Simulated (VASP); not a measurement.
## InSb: single point with PBE+D3(BJ)

InSb, a slab with vacuum:

```
In Sb
1.0
     4.64532    0.00000    0.00000
    -2.32266    4.02297    0.00000
     0.00000    0.00000   19.04911
In Sb
2 2
Direct
  0.33333 0.66667 0.27689
  0.22222 0.11111 0.54854
  0.66667 0.33333 0.23623
  0.55556 0.77778 0.50787
```

| Property | Result |
| --- | --- |
| Program | VASP 6.6.1 |
| Task | single point |
| Functional | PBE |
| Dispersion | D3(BJ) |
| Potentials or basis | VASP PAW PBE potentials, release 64 (In_d, Sb) |
| Cutoff | 400 eV |
| k mesh | 6 × 6 × 1 |
| Occupations | fermi-dirac, width 0.05 eV |
| Spin | no spin polarisation |
| Dipole correction | yes |
| Further INCAR settings | ALGO = Normal; EDIFF = 1e-06; NBANDS = 26; NELMDL = -8 |

```
Largest force              : 0.184 eV/Å
Band gap on the k mesh     : 0.16 eV
Dispersion energy per atom : -0.178 eV
```

Forces in eV/Å, atoms in the order of the input:
```
In   0.013  0.007  0.184
In   0.012  0.007 -0.054
Sb   0.009  0.005 -0.007
Sb  -0.034 -0.020 -0.122
```

Levels at points of the mesh, in eV from the valence-band top:
| k point | band 16 | band 17 | band 18 | band 19 | band 20 | band 21 |
| --- | --- | --- | --- | --- | --- | --- |
| (0.00, 0.00, 0.00) | -0.60 | 0.00 | 0.00 | 0.16 | 0.74 | 2.14 |
| (0.50, 0.00, 0.00) | -1.24 | -1.16 | -0.46 | 0.68 | 1.30 | 1.73 |
| (0.00, 0.50, 0.00) | -1.20 | -1.14 | -0.55 | 0.65 | 1.37 | 1.73 |

Run time: 2.7 min on 1 thread of Intel(R) Xeon(R) Processor (Emerald Rapids), with other jobs on the host, peak memory 0.37 GiB.

Caveat: semilocal functionals underestimate gaps, and a narrow one can read as zero; spin-orbit coupling is left out, which moves the levels of the heavy elements.
